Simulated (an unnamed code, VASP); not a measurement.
**One calculation of MoS2, two programs**

INCAR

```
PREC = Accurate
ENCUT = 500
EDIFF = 1E-6
ISMEAR = 0
SIGMA = 0.05
LREAL = F
LASPH = T
NELM = 200
ALGO = Normal
ISIF = 2
LWAVE = F
LCHARG = T
LMAXMIX = 4
LDAU = T
LDAUTYPE = 2
LDAUL = 2 -1
LDAUU = 2 0
LDAUJ = 0 0
LDAUPRINT = 1
GGA = PE
IVDW = 12
LELF = T
LVHAR = T
NBANDS = 20
GGA_COMPAT = F
```

Contents of KPOINTS:

```
Automatic mesh
0
Gamma
  12 12 4
```

Contents of POSCAR:

```
MoS2
1.0
    3.1497239970      0.0000000000      0.0000000000
   -1.5748619985      2.7277409963      0.0000000000
    0.0000000000      0.0000000000      7.2292026430
Mo S
1 2
Direct
    0.0000000000      0.0000000000      0.0000000000
    0.3333333333      0.6666666667      0.2356692374
    0.3333333333      0.6666666667      0.7643307626
```

Input for the unnamed code:

```yaml
crystal:
  lattice:
    - [3.149723997, 0.0, 0.0]
    - [-1.5748619985, 2.7277409963, 0.0]
    - [0.0, 0.0, 7.229202643]
  atoms:
    - { symbol: Mo, position: [0.0, 0.0, 0.0] }
    - { symbol: S, position: [0.3333333333, 0.6666666667, 0.2356692374] }
    - { symbol: S, position: [0.3333333333, 0.6666666667, 0.7643307626] }
basis:
  ecutwfc: 420
kpoints:
  mp_grid: { grid: [12, 12, 4] }
hamiltonian:
  xc: pbe
  dispersion: d3bj
  hubbard: { sites: [{ species: Mo, l: d, u_eff: 2.0 }], double_counting: fll }
scf:
  occupations: { method: gaussian, width: 0.05 }
output:
  forces: true
  eigenvalues: true
  stress: true
```

Alike in both runs: task single point; functional PBE; dispersion D3(BJ); k mesh 12 × 12 × 4; occupations gaussian, width 0.05 eV; no spin polarisation; Hubbard terms Mo d U = 2.0 eV.

```csv
,VASP,unnamed code
version,VASP 6.6.1,unnamed code
potentials or method,"VASP PAW PBE potentials, release 64 (Mo_sv, S)","scalar-relativistic, plane waves, PAW"
plane-wave cutoff (eV),500,420
valence electrons in the cell,26,26
```

|  | VASP | unnamed code | unnamed code less VASP |
| --- | --- | --- | --- |
| gap on the k mesh at the Fermi level (eV) | 1.17 | 1.18 | +0.011 |
| pressure (GPa) | -9.5 | -10.4 | -0.88 |
| traceless stress, the component that is largest in VASP (GPa) | -9.37 | -9.47 | -0.107 |
| rms of the force components (eV/Å) | 0.937 | 0.991 | +0.0538 |

The programs project onto different local orbitals, so the same U acts differently, and such runs can settle in different states. Atom by atom the forces differ by 0.054 eV/Å (rms over components).

Time and hardware:

|  | unnamed code | VASP |
| --- | --- | --- |
| wall time | 2.5 s | not given |
| run on | 1 thread | 1 core |
| processor | AMD EPYC 9R45 (Zen 5) | virtual AMD Turin |
| launch command | `dft run input.yaml --threads 1 --pin off --max-ram 2560MiB --backend cpu --events-out ev --progress --plain --runs-dir out` | `mpirun -np 1 vasp_std > vasp.out` |

Each run was timed once on a host shared with other jobs, which can slow it. A run may also have computed things that aren't shown. The unnamed code was a development build. These times show the scale of the cost.
